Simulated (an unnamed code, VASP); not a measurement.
WC in VASP and in the unnamed code

The input POSCAR:

```
WC
1.0
    0.0000000000      2.1926840000      2.1926840000
    2.1926840000      0.0000000000      2.1926840000
    2.1926840000      2.1926840000      0.0000000000
W C
1 1
Direct
    0.0000000000      0.0000000000      0.0000000000
    0.5000000000      0.5000000000      0.5000000000
```

The input INCAR.step1:

```
PREC = Accurate
ENCUT = 1430
ISMEAR = 0
SIGMA = 0.1
LREAL = False
LASPH = True
NELM = 120
NBANDS = 16
GGA = PE
ALGO = Normal
EDIFF = 1E-5
LWAVE = True
LCHARG = False
GGA_COMPAT = False
```

File INCAR.step2:

```
PREC = Accurate
ENCUT = 1430
EDIFF = 1E-6
ISMEAR = 0
SIGMA = 0.1
LREAL = False
LASPH = True
NELM = 120
ALGO = Normal
ISIF = 2
LWAVE = False
LCHARG = False
METAGGA = R2SCAN
LMIXTAU = True
IVDW = 12
VDW_S6 = 1.0
VDW_S8 = 0.78981345
VDW_A1 = 0.49484001
VDW_A2 = 5.73083694
NBANDS = 16
ISTART = 1
GGA_COMPAT = False
```

Contents of KPOINTS:

```
Automatic mesh
0
Gamma
  11 11 11
```

Input for the unnamed code:

```yaml
crystal:
  lattice:
    - [0.0, 2.192684, 2.192684]
    - [2.192684, 0.0, 2.192684]
    - [2.192684, 2.192684, 0.0]
  atoms:
    - { symbol: W, position: [0.0, 0.0, 0.0] }
    - { symbol: C, position: [0.5, 0.5, 0.5] }
basis:
  ecutwfc: 600.0
kpoints:
  mp_grid:
    grid: [11, 11, 11]
hamiltonian:
  xc: r2scan
  dispersion: d3bj
scf:
  convergence:
    dr2_threshold: 1.0e-09
  occupations:
    method: gaussian
    width: 0.1
output:
  stress: true
```

Alike in both runs: task single point; functional r2SCAN; dispersion D3(BJ); k mesh 11 × 11 × 11; occupations gaussian, width 0.1 eV; no spin polarisation.

|  | VASP | unnamed code |
| --- | --- | --- |
| version | VASP 6.6.1 | unnamed code |
| potentials or method | VASP PAW PBE potentials, release 64 (W_sv, C_h), cutoff 1430 eV | plane waves, PAW |
| valence electrons in the cell | 18 | 18 |

```csv
,VASP,unnamed code,unnamed code less VASP
pressure (GPa),-7.0,-8.4,-1.44
```

VASP's potentials were made for PBE, not for r2SCAN. The unnamed code's warnings: dispersion damping borrowed, stress scf threshold loose.

Neither program's run includes spin-orbit coupling.
